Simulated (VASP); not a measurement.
# GaSb (F-43m) in VASP: single point with LDA

Aim: the single point of GaSb with LDA.

All numbers are computed with VASP 6.6.1; they aren't measurements. Logs are shortened: lines on timing, memory, paths and dates and some standing lists are left out, and cuts for length are marked.

## Step 1: The cell of the first run

Symmetry: F-43m, No. 216, cubic system. Conventional cell: a = 6.049 Å, b = 6.049 Å, c = 6.049 Å, α = 90.00°, β = 90.00°, γ = 90.00°. Within 3.5 Å of Ga (site symmetry -43m) lie 4 Sb at 2.62 Å. Within 3.5 Å of Sb (site symmetry -43m) lie 4 Ga at 2.62 Å.

## Step 2: Single point, LDA

Contents of INCAR:

```
SYSTEM = GaSb
PREC = Accurate
ENCUT = 500
EDIFF = 1E-6
ISMEAR = 0
SIGMA = 0.1
LREAL = .FALSE.
LASPH = .TRUE.
NELM = 120
ALGO = Normal
ISIF = 2
LWAVE = .FALSE.
LCHARG = .FALSE.
NBANDS = 21
GGA_COMPAT = .FALSE.
```

Contents of KPOINTS:

```
Automatic mesh
0
G
  12 12 12
  0 0 0
```

Contents of POSCAR:

```
GaSb
1.0
    0.0000000000      3.0243850670      3.0243850670
    3.0243850670      0.0000000000      3.0243850670
    3.0243850670      3.0243850670      0.0000000000
Ga Sb
1 1
Direct
    0.0000000000      0.0000000000      0.0000000000
    0.2500000000      0.2500000000      0.2500000000
```

Potentials or basis: VASP PAW LDA potentials, release 64 (Ga_d, Sb_d_GW).

Started as:

```sh
$ cat potpaw_LDA.64/Ga_d/POTCAR potpaw_LDA.64/Sb_d_GW/POTCAR > POTCAR
$ mpirun -np 1 vasp_std > vasp.out
```

OUTCAR:

```text
SYSTEM = GaSb
   PREC = Accurate
   ENCUT = 500
   EDIFF = 1E-6
   ISMEAR = 0
   LREAL = .FALSE.
   LASPH = .TRUE.
   NELM = 120
   ISIF = 2

 ion  position               nearest neighbor table
   1  0.000  0.000  0.000-   2 2.62   2 2.62   2 2.62   2 2.62
   2  0.250  0.250  0.250-   1 2.62   1 2.62   1 2.62   1 2.62

  LATTYP: Found a face centered cubic cell.
 ALAT       =     6.0487701340

  Lattice vectors:

 A1 = (   0.0000000000,   3.0243850670,   3.0243850670)
 A2 = (   3.0243850670,   0.0000000000,   3.0243850670)
 A3 = (   3.0243850670,   3.0243850670,   0.0000000000)

Analysis of symmetry for initial positions (statically):
=====================================================================
 Subroutine PRICEL returns:
 Original cell was already a primitive cell.

 Routine SETGRP: Setting up the symmetry group for a
 face centered cubic supercell.

 Subroutine GETGRP returns: Found 24 space group operations
 (whereof 24 operations were pure point group operations)
 out of a pool of 48 trial point group operations.

The static configuration has the point symmetry T_d .

Analysis of symmetry for dynamics (positions and initial velocities):
=====================================================================
 Subroutine PRICEL returns:
 Original cell was already a primitive cell.

 Routine SETGRP: Setting up the symmetry group for a
 face centered cubic supercell.

 Subroutine GETGRP returns: Found 24 space group operations
 (whereof 24 operations were pure point group operations)
 out of a pool of 48 trial point group operations.

The dynamic configuration has the point symmetry T_d .

 Subroutine INISYM returns: Found 24 space group operations
 (whereof 24 operations are pure point group operations),
 and found     1 'primitive' translations

----------------------------------------------------------------------------------------

                                     Primitive cell

  volume of cell :      55.3275

  direct lattice vectors                    reciprocal lattice vectors
     0.000000000  3.024385067  3.024385067    -0.165322864  0.165322864  0.165322864
     3.024385067  0.000000000  3.024385067     0.165322864 -0.165322864  0.165322864
     3.024385067  3.024385067  0.000000000     0.165322864  0.165322864 -0.165322864

  length of vectors
     4.277126380  4.277126380  4.277126380     0.286347599  0.286347599  0.286347599

  position of ions in fractional coordinates (direct lattice)
     0.000000000  0.000000000  0.000000000
     0.250000000  0.250000000  0.250000000

  ion indices of the primitive-cell ions
   primitive index   ion index
                 1           1
                 2           2

----------------------------------------------------------------------------------------

 KPOINTS: Automatic mesh

Automatic generation of k-mesh.
 Grid dimensions read from file:
 generate k-points for:   12   12   12

 Generating k-lattice:

  Cartesian coordinates                     Fractional coordinates (reciprocal lattice)
    -0.013776905  0.013776905  0.013776905     0.083333333  0.000000000  0.000000000
     0.013776905 -0.013776905  0.013776905     0.000000000  0.083333333  0.000000000
     0.013776905  0.013776905 -0.013776905     0.000000000  0.000000000  0.083333333

  Length of vectors
     0.023862300  0.023862300  0.023862300

  Shift w.r.t. Gamma in fractional coordinates (k-lattice)
     0.000000000  0.000000000  0.000000000

 Subroutine IBZKPT returns following result:
 ===========================================

 Found     72 irreducible k-points:

 Following reciprocal coordinates:
            Coordinates               Weight
  0.000000  0.000000  0.000000      1.000000
  0.083333  0.000000  0.000000      8.000000
  0.166667  0.000000  0.000000      8.000000
  0.250000  0.000000  0.000000      8.000000
  0.333333  0.000000  0.000000      8.000000
  0.416667  0.000000  0.000000      8.000000
[... 16 lines left out ...]
  0.500000  0.166667  0.000000     24.000000
 -0.416667  0.166667  0.000000     24.000000
 [... further k-points ...]
   k-points           NKPTS =     72   k-points in BZ     NKDIM =     72   number of bands    NBANDS=     21
   number of dos      NEDOS =    301   number of ions     NIONS =      2
   total plane-waves  NPLWV =  32768
   dimension x,y,z NGX =    32 NGY =   32 NGZ =   32
   dimension x,y,z NGXF=    64 NGYF=   64 NGZF=   64
   ions per type =               1   1
   NGX,Y,Z   is equivalent  to a cutoff of  12.44, 12.44, 12.44 a.u.
   NGXF,Y,Z  is equivalent  to a cutoff of  24.88, 24.88, 24.88 a.u.
 SYSTEM =  GaSb
   PREC   = accura    normal or accurate (medium, high low for compatibility)
   ISTART =      0    job   : 0-new  1-cont  2-samecut
   ICHARG =      2    charge: 1-file 2-atom 10-const
   ISPIN  =      1    spin polarized calculation?
   LNONCOLLINEAR =      F non collinear calculations
   LSORBIT =      F    spin-orbit coupling
   LASPH  =      T    aspherical Exc in radial PAW
   ENCUT  =  500.0 eV  36.75 Ry    6.06 a.u.   7.80  7.80  7.80*2*pi/ulx,y,z
   NELM   =    120;   NELMIN=  2; NELMDL= -5     # of ELM steps
   EDIFF  = 0.1E-05   stopping-criterion for ELM
   LREAL  =      F    real-space projection
   EDIFFG = 0.1E-04   stopping-criterion for IOM
   NSW    =      0    number of steps for IOM
   IBRION =     -1    ionic relax: 0-MD 1-quasi-New 2-CG
   NFREE  =      0    steps in history (QN), initial steepest desc. (CG)
   ISIF   =      2    stress and relaxation
   ISYM   =      2    0-nonsym 1-usesym 2-fastsym
   POTIM  = 0.5000    time-step for ionic-motion
   TEBEG  =    0.0;   TEEND  =   0.0 temperature during run
   PSTRESS=    0.0 pullay stress
   NELECT =      28.0000    total number of electrons
   NUPDOWN=      -1.0000    fix difference up-down
   EMIN   =  10.00;   EMAX   =-10.00  energy-range for DOS
   EFERMI =   0.00;   METHOD = LEGACY
   ISMEAR =     0;   SIGMA  =   0.10  broadening in eV -4-tet -1-fermi 0-gaus
   EFERMI_NEDOS =   21; number of points for ismear=-14 and -15
   IALGO  =     38    algorithm
   IMIX   =      4    mixing-type and parameters
     AMIX     =   0.40;   BMIX     =  1.00
     AMIX_MAG =   1.60;   BMIX_MAG =  1.00
  volume/ion in A,a.u.               =      27.66       186.68
  Fermi-wavevector in a.u.,A,eV,Ry     =   1.304609  2.465354 23.157185  1.702005
  Thomas-Fermi vector in A             =   2.435533
   LORBIT       =      0    0 simple, 1 ext, 2 COOP (PROOUT), +10 PAW based schemes
   GGA     = CA    functional components
   LHFCALC =     F    Hartree Fock is set to
   AEXX    =    0.0000 exact exchange contribution
   IVDW    =     0    specifies the selected vdW correction
   LEPSILON=     F    determine dielectric tensor
   LRPA    =     F    only Hartree local field effects (RPA)
 non-spin polarized calculation
 Gauss-broadening in eV      SIGMA  =   0.10
  energy-cutoff  :      500.00
  volume of cell :       55.33
 maximum number of plane-waves:      1424
   NGX = 15   NGY = 15   NGZ = 15

 number of electron      27.9999978 magnetization

 Free energy of the ion-electron system (eV)
  ---------------------------------------------------
  ext. energy  EPLUGINS =         0.00000000
  ---------------------------------------------------
  free energy    TOTEN  =        -8.68482093 eV

  energy without entropy =       -8.68473697  energy(sigma->0) =       -8.68477895

 E-fermi :   4.0252     XC(G=0):  -9.7817

 val. band max:        3.9378944878   @ k =   0.0000   0.0000   0.0000
 cond. band min:       4.0517726903   @ k =   0.0000   0.0000   0.0000
 fundamental gap:      0.1138782025
 Fermi energy:         4.0252088788

 k-point     1 :       0.0000    0.0000    0.0000
  band No.  band energies     occupation
      1     -24.8189      2.00000
      2     -24.8189      2.00000
      3     -24.8189      2.00000
      4     -24.7949      2.00000
      5     -24.7949      2.00000
      6     -11.2640      2.00000
[... 13 lines left out ...]
     20      12.8608      0.00000
     21      12.8609      0.00000

 k-point     2 :       0.0833    0.0000    0.0000
  band No.  band energies     occupation
      1     -24.8189      2.00000
      2     -24.8187      2.00000
      3     -24.8187      2.00000
      4     -24.7949      2.00000
      5     -24.7949      2.00000
      6     -11.2662      2.00000
[... 13 lines left out ...]
     20      12.1975      0.00000
     21      12.1975      0.00000

 k-point     3 :       0.1667    0.0000    0.0000
  band No.  band energies     occupation
      1     -24.8188      2.00000
      2     -24.8181      2.00000
      3     -24.8181      2.00000
      4     -24.7947      2.00000
      5     -24.7947      2.00000
      6     -11.2722      2.00000
[... 13 lines left out ...]
     20      11.6769      0.00000
     21      11.6769      0.00000

 k-point     4 :       0.2500    0.0000    0.0000
  band No.  band energies     occupation
      1     -24.8186      2.00000
      2     -24.8173      2.00000
      3     -24.8173      2.00000
      4     -24.7945      2.00000
      5     -24.7945      2.00000
      6     -11.2802      2.00000
[... 13 lines left out ...]
     20      11.6522      0.00000
     21      11.6522      0.00000

 k-point     5 :       0.3333    0.0000    0.0000
  band No.  band energies     occupation
      1     -24.8185      2.00000
      2     -24.8165      2.00000
      3     -24.8165      2.00000
      4     -24.7942      2.00000
      5     -24.7942      2.00000
      6     -11.2881      2.00000
[... 13 lines left out ...]
     20      12.2012      0.00000
     21      12.2012      0.00000
[... 382 lines left out ...]
     20      12.6495      0.00000
     21      13.3630      0.00000

 k-point    22 :       0.4167    0.1667    0.0000
  band No.  band energies     occupation
      1     -24.8193      2.00000
      2     -24.8155      2.00000
      3     -24.8150      2.00000
      4     -24.7952      2.00000
      5     -24.7932      2.00000
      6     -11.2967      2.00000
[... 13 lines left out ...]
     20      13.3315      0.00000
     21      14.0651      0.00000

 k-point    23 :       0.5000    0.1667    0.0000
  band No.  band energies     occupation
      1     -24.8186      2.00000
      2     -24.8156      2.00000
      3     -24.8147      2.00000
      4     -24.7947      2.00000
      5     -24.7933      2.00000
      6     -11.2995      2.00000
[... 13 lines left out ...]
     20      13.8089      0.00000
     21      14.0858      0.00000

 k-point    24 :      -0.4167    0.1667    0.0000
  band No.  band energies     occupation
      1     -24.8180      2.00000
      2     -24.8158      2.00000
      3     -24.8149      2.00000
      4     -24.7943      2.00000
      5     -24.7937      2.00000
      6     -11.2994      2.00000
[... 13 lines left out ...]
     20      12.8094      0.00000
     21      13.1264      0.00000

 [... further k-points ...]
[... 5 lines left out ...]
  --------------------------------------------------------------------------------------
  -------------------------------------------------------------------------------------
  Total        0.0184744      0.0184744      0.0184744      0.0000000      0.0000000      0.0000000
  in kB        0.5349838      0.5349838      0.5349838      0.0000000      0.0000000      0.0000000
  external PRESSURE =       0.5349838 kB  Pullay stress =       0.0000000 kB

 VOLUME and BASIS-vectors are now :
 -----------------------------------------------------------------------------
  energy-cutoff  :      500.00
  volume of cell :       55.33
      direct lattice vectors                 reciprocal lattice vectors
     0.000000000  3.024385067  3.024385067    -0.165322864  0.165322864  0.165322864
     3.024385067  0.000000000  3.024385067     0.165322864 -0.165322864  0.165322864
     3.024385067  3.024385067  0.000000000     0.165322864  0.165322864 -0.165322864

 POSITION                                       TOTAL-FORCE (eV/Angst)
 -----------------------------------------------------------------------------------
      0.00000      0.00000      0.00000         0.000000      0.000000      0.000000
      1.51219      1.51219      1.51219        -0.000000     -0.000000     -0.000000
 -----------------------------------------------------------------------------------
    total drift:                               -0.000000     -0.000000     -0.000000

  FREE ENERGIE OF THE ION-ELECTRON SYSTEM (eV)
  ---------------------------------------------------
  free  energy   TOTEN  =        -8.6848209309 eV

  energy  without entropy=       -8.6847369720  energy(sigma->0) =       -8.68477895
```

Run time: 54 s. Hardware: 1 thread of AMD EPYC 7R13 (Zen 3), shared host; peak memory 0.2 GiB.

Results:

```
Free energy            : -8.6848 eV
Pressure               : 0.1 GPa
Band gap on the k mesh : 0.11 eV
```

Caveat: semilocal functionals underestimate gaps, and a narrow one can read as zero; spin-orbit coupling is left out, which moves the levels of the heavy elements. A k mesh can miss the band edges.
